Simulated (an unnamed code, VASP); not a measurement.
**Ir in VASP and in the unnamed code**

```
Ir
1.0
     2.73670    0.00000    0.00000
    -1.36835    4.53830    0.00000
     0.00000    0.00000   19.15597
Ir
16
Direct
  0.99907 0.99813 0.00000
  0.27327 0.54653 0.06843
  0.54616 0.09233 0.12509
  0.81854 0.63708 0.18889
  0.09091 0.18182 0.25000
  0.36328 0.72655 0.31111
  0.63566 0.27131 0.37491
  0.90855 0.81710 0.43157
  0.18275 0.36550 0.50000
  0.90855 0.81710 0.56843
  0.63566 0.27131 0.62509
  0.36328 0.72655 0.68889
  0.09091 0.18182 0.75000
  0.81854 0.63708 0.81111
  0.54616 0.09233 0.87491
  0.27327 0.54653 0.93157
```

Alike in both runs: functional PBE; k mesh 9 × 9 × 2; occupations methfessel-paxton of order 1, width 0.1 eV; no spin polarisation.

The unnamed code relaxed the structure, and its values are those at the end. VASP's run is a single point on that final structure, the one shown.

```csv
,VASP,unnamed code
version,VASP 6.6.1,unnamed code
potentials or method,"VASP PAW PBE potentials, release 64 (Ir), cutoff 400 eV","scalar-relativistic, plane waves, PAW"
valence electrons in the cell,144,272
```

```csv
,VASP,unnamed code,unnamed code less VASP
gap on the k mesh at the Fermi level (eV),none,none,-
rms of the force components (eV/Å),0.018,0.020,+0.0015
```

A gap of «none» marks a metal or a gap that the smearing closes. VASP's potentials hold 144 valence electrons a cell and the unnamed code's 272, so a difference there can come from the potentials and not from the codes. The unnamed code's warnings: structure snapped to symmetry.

Spin-orbit coupling is off throughout.

Cost of the runs:

- unnamed code: 22 s of wall time on 1 NVIDIA H100 GPU, with 2 threads of an AMD EPYC 7R13 (Zen 3).

Each run was timed once on a shared host, so it is rough. The unnamed code's time covers its whole relaxation, of 4 steps. The unnamed code was a development build.
